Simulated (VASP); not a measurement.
# GaP (F-43m) in VASP: single point with PBE

Aim: the single point of GaP with PBE.

All numbers are computed with VASP 6.6.1; they aren't measurements. Logs are shortened: lines on timing, memory, paths and dates and some standing lists are left out, and cuts for length are marked.

## 1. The cell of the first run

Symmetry: F-43m, No. 216, cubic system. The conventional cell has a = 5.505 Å, b = 5.505 Å, c = 5.505 Å, α = 90.00°, β = 90.00°, γ = 90.00°. Within 3.1 Å of Ga (site symmetry -43m) lie 4 P at 2.38 Å. Within 3.1 Å of P (site symmetry -43m) lie 4 Ga at 2.38 Å.

## 2. Single point, PBE

The input, INCAR:

```
ALGO = Normal ; EDIFF = 1E-6
ENCUT = 520 ; GGA = PE
ISIF = 2 ; ISMEAR = 0
LASPH = T ; LCHARG = F
LREAL = Auto ; LWAVE = F
NBANDS = 86 ; NELM = 60
PREC = Accurate ; SIGMA = 0.01
```

The input, KPOINTS:

```
k-points
0
Gamma
  2 2 2
```

The input, POSCAR:

```
GaP
1.0
    0.0000000000      5.5051169668     -5.5051169668
    5.5051169668      5.5051169668      0.0000000000
    5.5051169668      0.0000000000     -5.5051169668
Ga P
8 8
Direct
    0.0000000000      0.0000000000      0.5000000000
    0.0000000000      0.5000000000      0.5000000000
    0.5000000000      0.0000000000      0.5000000000
    0.5000000000      0.5000000000      0.5000000000
    0.0000000000      0.0000000000      1.0000000000
    0.0000000000      0.5000000000      1.0000000000
    0.5000000000      0.0000000000      1.0000000000
    0.5000000000      0.5000000000      1.0000000000
    0.1250000000      0.1250000000      0.1250000000
    0.1250000000      0.6250000000      0.1250000000
    0.6250000000      0.1250000000      0.1250000000
    0.6250000000      0.6250000000      0.1250000000
    0.1250000000      0.1250000000      0.6250000000
    0.1250000000      0.6250000000      0.6250000000
    0.6250000000      0.1250000000      0.6250000000
    0.6250000000      0.6250000000      0.6250000000
```

Potentials or basis: VASP PAW PBE potentials, release 64 (Ga_d, P).

Command:

```
> cat potpaw_PBE.64/Ga_d/POTCAR potpaw_PBE.64/P/POTCAR > POTCAR
> mpirun -np 1 vasp_std > vasp.out
```

OUTCAR:

```text
EDIFF = 1E-6
   ENCUT = 520
   GGA = PE
   ISIF = 2
   ISMEAR = 0
   LASPH = T
   LREAL = Auto
   NELM = 60
   PREC = Accurate

 ion  position               nearest neighbor table
   1  0.000  0.000  0.500-  13 2.38   9 2.38  14 2.38  15 2.38
   2  0.000  0.500  0.500-  14 2.38  13 2.38  10 2.38  16 2.38
   3  0.500  0.000  0.500-  15 2.38  13 2.38  11 2.38  16 2.38
   4  0.500  0.500  0.500-  16 2.38  14 2.38  15 2.38  12 2.38
   5  0.000  0.000  0.000-   9 2.38  10 2.38  11 2.38  13 2.38
   6  0.000  0.500  0.000-  10 2.38   9 2.38  12 2.38  14 2.38
[... 8 lines left out ...]
  15  0.625  0.125  0.625-   3 2.38   1 2.38   4 2.38   7 2.38
  16  0.625  0.625  0.625-   4 2.38   3 2.38   2 2.38   8 2.38

  LATTYP: Found a face centered cubic cell.
 ALAT       =    11.0102339336

  Lattice vectors:

 A1 = (   0.0000000000,   5.5051169668,  -5.5051169668)
 A2 = (   5.5051169668,   5.5051169668,   0.0000000000)
 A3 = (   5.5051169668,   0.0000000000,  -5.5051169668)

Analysis of symmetry for initial positions (statically):
=====================================================================
 Subroutine PRICEL returns following result:

  LATTYP: Found a face centered cubic cell.
 ALAT       =     5.5051169668

  Lattice vectors:

 A1 = (   0.0000000000,   2.7525584834,  -2.7525584834)
 A2 = (   2.7525584834,   2.7525584834,   0.0000000000)
 A3 = (   2.7525584834,   0.0000000000,  -2.7525584834)

   8 primitive cells build up your supercell.

 Routine SETGRP: Setting up the symmetry group for a
 face centered cubic supercell.

 Subroutine GETGRP returns: Found 24 space group operations
 (whereof 24 operations were pure point group operations)
 out of a pool of 48 trial point group operations.

The static configuration has the point symmetry T_d .

Analysis of symmetry for dynamics (positions and initial velocities):
=====================================================================
 Subroutine PRICEL returns following result:

  LATTYP: Found a face centered cubic cell.
 ALAT       =     5.5051169668

  Lattice vectors:

 A1 = (   0.0000000000,   2.7525584834,  -2.7525584834)
 A2 = (   2.7525584834,   2.7525584834,   0.0000000000)
 A3 = (   2.7525584834,   0.0000000000,  -2.7525584834)

   8 primitive cells build up your supercell.

 Routine SETGRP: Setting up the symmetry group for a
 face centered cubic supercell.

 Subroutine GETGRP returns: Found 24 space group operations
 (whereof 24 operations were pure point group operations)
 out of a pool of 48 trial point group operations.

The dynamic configuration has the point symmetry T_d .

 Subroutine INISYM returns: Found 24 space group operations
 (whereof 24 operations are pure point group operations),
 and found     8 'primitive' translations

----------------------------------------------------------------------------------------

                                     Primitive cell

  volume of cell :      41.7099

  direct lattice vectors                    reciprocal lattice vectors
     0.000000000  2.752558483 -2.752558483    -0.181649183  0.181649183 -0.181649183
     2.752558483  2.752558483  0.000000000     0.181649183  0.181649183  0.181649183
     2.752558483  0.000000000 -2.752558483     0.181649183 -0.181649183 -0.181649183

  length of vectors
     3.892705538  3.892705538  3.892705538     0.314625614  0.314625614  0.314625614

  position of ions in fractional coordinates (direct lattice)
     0.000000000  0.000000000  0.000000000
     0.250000000  0.250000000  0.250000000

  ion indices of the primitive-cell ions
   primitive index   ion index
                 1           1
                 2          13

----------------------------------------------------------------------------------------

 KPOINTS: k-points

Automatic generation of k-mesh.
 Grid dimensions read from file:
 generate k-points for:    2    2    2

 Generating k-lattice:

  Cartesian coordinates                     Fractional coordinates (reciprocal lattice)
    -0.045412296  0.045412296 -0.045412296     0.500000000  0.000000000  0.000000000
     0.045412296  0.045412296  0.045412296     0.000000000  0.500000000  0.000000000
     0.045412296 -0.045412296 -0.045412296     0.000000000  0.000000000  0.500000000

  Length of vectors
     0.078656404  0.078656404  0.078656404

  Shift w.r.t. Gamma in fractional coordinates (k-lattice)
     0.000000000  0.000000000  0.000000000

 Subroutine IBZKPT returns following result:
 ===========================================

 Found      3 irreducible k-points:

 Following reciprocal coordinates:
            Coordinates               Weight
  0.000000  0.000000  0.000000      1.000000
  0.500000  0.000000  0.000000      4.000000
  0.500000  0.500000  0.000000      3.000000
   k-points           NKPTS =      3   k-points in BZ     NKDIM =      3   number of bands    NBANDS=     86
   number of dos      NEDOS =    301   number of ions     NIONS =     16
   total plane-waves  NPLWV = 216000
   dimension x,y,z NGX =    60 NGY =   60 NGZ =   60
   dimension x,y,z NGXF=   120 NGYF=  120 NGZF=  120
   ions per type =               8   8
   NGX,Y,Z   is equivalent  to a cutoff of  12.81, 12.81, 12.81 a.u.
   NGXF,Y,Z  is equivalent  to a cutoff of  25.62, 25.62, 25.62 a.u.
 SYSTEM =  unknown system
   PREC   = accura    normal or accurate (medium, high low for compatibility)
   ISTART =      0    job   : 0-new  1-cont  2-samecut
   ICHARG =      2    charge: 1-file 2-atom 10-const
   ISPIN  =      1    spin polarized calculation?
   LNONCOLLINEAR =      F non collinear calculations
   LSORBIT =      F    spin-orbit coupling
   LASPH  =      T    aspherical Exc in radial PAW
   ENCUT  =  520.0 eV  38.22 Ry    6.18 a.u.  14.48 14.48 14.48*2*pi/ulx,y,z
   NELM   =     60;   NELMIN=  2; NELMDL= -5     # of ELM steps
   EDIFF  = 0.1E-05   stopping-criterion for ELM
   LREAL  =      T    real-space projection
   EDIFFG = 0.1E-04   stopping-criterion for IOM
   NSW    =      0    number of steps for IOM
   IBRION =     -1    ionic relax: 0-MD 1-quasi-New 2-CG
   NFREE  =      0    steps in history (QN), initial steepest desc. (CG)
   ISIF   =      2    stress and relaxation
   ISYM   =      2    0-nonsym 1-usesym 2-fastsym
   POTIM  = 0.5000    time-step for ionic-motion
   TEBEG  =    0.0;   TEEND  =   0.0 temperature during run
   PSTRESS=    0.0 pullay stress
   NELECT =     144.0000    total number of electrons
   NUPDOWN=      -1.0000    fix difference up-down
   EMIN   =  10.00;   EMAX   =-10.00  energy-range for DOS
   EFERMI =   0.00;   METHOD = LEGACY
   ISMEAR =     0;   SIGMA  =   0.01  broadening in eV -4-tet -1-fermi 0-gaus
   EFERMI_NEDOS =   21; number of points for ismear=-14 and -15
   IALGO  =     38    algorithm
   IMIX   =      4    mixing-type and parameters
     AMIX     =   0.40;   BMIX     =  1.00
     AMIX_MAG =   1.60;   BMIX_MAG =  1.00
  volume/ion in A,a.u.               =      20.85       140.74
  Fermi-wavevector in a.u.,A,eV,Ry     =   1.237141  2.337857 20.823951  1.530517
  Thomas-Fermi vector in A             =   2.371720
   LORBIT       =      0    0 simple, 1 ext, 2 COOP (PROOUT), +10 PAW based schemes
   GGA     = PE    functional components
   LHFCALC =     F    Hartree Fock is set to
   AEXX    =    0.0000 exact exchange contribution
   IVDW    =     0    specifies the selected vdW correction
   LEPSILON=     F    determine dielectric tensor
   LRPA    =     F    only Hartree local field effects (RPA)
 non-spin polarized calculation
 Gauss-broadening in eV      SIGMA  =   0.01
  energy-cutoff  :      520.00
  volume of cell :      333.68
 maximum number of plane-waves:      9089
 NGX is ok and might be reduce to    60
   NGX = 29   NGY = 29   NGZ = 29

 number of electron     144.0000022 magnetization

 Free energy of the ion-electron system (eV)
  ---------------------------------------------------
  ext. energy  EPLUGINS =         0.00000000
  ---------------------------------------------------
  free energy    TOTEN  =       -71.91704880 eV

  energy without entropy =      -71.91704880  energy(sigma->0) =      -71.91704880

 E-fermi :   4.4687     XC(G=0):  -9.6747

 val. band max:        4.3985099552   @ k =   0.0000   0.0000   0.0000
 cond. band min:       5.9613557525   @ k =   0.0000   0.0000   0.0000
 fundamental gap:      1.5628457973
 Fermi energy:         4.4686664290

 k-point     1 :       0.0000    0.0000    0.0000
  band No.  band energies     occupation
      1     -10.2585      2.00000
      2     -10.2585      2.00000
      3     -10.2585      2.00000
      4     -10.2245      2.00000
      5     -10.2245      2.00000
      6     -10.2245      2.00000
[... 76 lines left out ...]
     83       6.2250      0.00000
     84       8.2628      0.00000

 k-point     2 :       0.5000    0.0000    0.0000
  band No.  band energies     occupation
      1     -10.2356      2.00000
      2     -10.2356      2.00000
      3     -10.2356      2.00000
      4     -10.2356      2.00000
      5     -10.2356      2.00000
      6     -10.2356      2.00000
[... 76 lines left out ...]
     83       9.1112      0.00000
     84       9.1377      0.00000

 k-point     3 :       0.5000    0.5000    0.0000
  band No.  band energies     occupation
      1     -10.2405      2.00000
      2     -10.2405      2.00000
      3     -10.2201      2.00000
      4     -10.2201      2.00000
      5     -10.2201      2.00000
      6     -10.2201      2.00000
[... 76 lines left out ...]
     83       9.1189      0.00000
     84       9.1190      0.00000
 [bands above 84 left out]

------------------------ aborting loop because EDIFF is reached ----------------------------------------

  FORCE on cell =-STRESS in cart. coord.  units (eV):
  Direction    XX          YY          ZZ          XY          YZ          ZX
  --------------------------------------------------------------------------------------
  -------------------------------------------------------------------------------------
  Total        0.8596565      0.8596565      0.8596565      0.0000000      0.0000000      0.0000000
  in kB        4.1276785      4.1276785      4.1276785      0.0000000      0.0000000      0.0000000
  external PRESSURE =       4.1276785 kB  Pullay stress =       0.0000000 kB

 VOLUME and BASIS-vectors are now :
 -----------------------------------------------------------------------------
  energy-cutoff  :      520.00
  volume of cell :      333.68
      direct lattice vectors                 reciprocal lattice vectors
     0.000000000  5.505116967 -5.505116967    -0.090824592  0.090824592 -0.090824592
     5.505116967  5.505116967  0.000000000     0.090824592  0.090824592  0.090824592
     5.505116967  0.000000000 -5.505116967     0.090824592 -0.090824592 -0.090824592

 POSITION                                       TOTAL-FORCE (eV/Angst)
 -----------------------------------------------------------------------------------
      2.75256      0.00000     -2.75256        -0.000000      0.000000      0.000000
      5.50512      2.75256     -2.75256        -0.000000     -0.000000      0.000000
      2.75256      2.75256     -5.50512        -0.000000     -0.000000     -0.000000
      5.50512      5.50512     -5.50512        -0.000000     -0.000000      0.000000
      0.00000      0.00000      0.00000        -0.000000      0.000000      0.000000
      2.75256      2.75256      0.00000        -0.000000      0.000000      0.000000
[... 8 lines left out ...]
      4.12884      4.12884     -6.88140         0.000000      0.000000     -0.000000
      6.88140      6.88140     -6.88140         0.000000      0.000000     -0.000000
 -----------------------------------------------------------------------------------
    total drift:                                0.000015      0.000015     -0.000015

  FREE ENERGIE OF THE ION-ELECTRON SYSTEM (eV)
  ---------------------------------------------------
  free  energy   TOTEN  =       -71.9170487986 eV

  energy  without entropy=      -71.9170487986  energy(sigma->0) =      -71.91704880
```

Wall time 6.1 min (1 thread of AMD EPYC 7R13, shared host); peak memory 0.45 GiB.

Results:

```yaml
Free_energy: -71.9170 eV
Pressure: 0.4 GPa
Band_gap_on_the_k_mesh: 1.56 eV
```

Caveat: the k points lie up to 0.49 Å⁻¹ apart. A k mesh can miss the band edges.
